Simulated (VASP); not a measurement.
Runs of VASP 6.6.1 on Sn. The structure is that of space group I4/mmm (No. 139), or close to it. The cells are those of the table. 

```tsv
cell	cutoff (eV)	gap on the mesh (eV)	pressure (GPa)
a = 3.352 Å, angles 116.9, 116.9, 95.5°, 1 atom	520	none	-1.8
a = 3.502 Å, angles 114.5, 114.5, 99.9°, 1 atom	520	none	(b)
a = 3.484 Å, angles 116.8, 116.8, 95.6°, 1 atom	520	none	-4.4
a = 3.426 Å, angles 115.7, 115.6, 97.7°, 1 atom	500	none	(a)
a = 3.315 Å, angles 113.2, 113.2, 102.2°, 1 atom	520	none	-2.1
```

Alike in all rows: task single point; level PBE+D3(BJ); potentials or basis VASP PAW PBE potentials, release 64 (Sn_d); no spin polarisation; k mesh 24 × 24 × 24; smearing gaussian 0.15 eV.

**Question.** Fill in the values left out.

**Answer.** (a) -4.7; (b) 1.2.

Caveats: spin-orbit coupling is left out, which moves the levels of the heavy elements; the cell stands under tension (at least some runs).

A k mesh can miss the band edges, and the runs leave out spin-orbit coupling on Sn.

A gap of «none» marks levels without a gap at the run's occupations.

Timing: 5 timed runs behind this (PBE+D3(BJ) single point) took 5.3 to 16 min of wall time each (median 5.6 min), on one MPI rank of Intel Xeon 6975P-C (Granite Rapids) or virtual AMD Turin. Launch command: `mpirun -np 1 vasp_std > vasp.out`. The hosts were shared with other jobs.
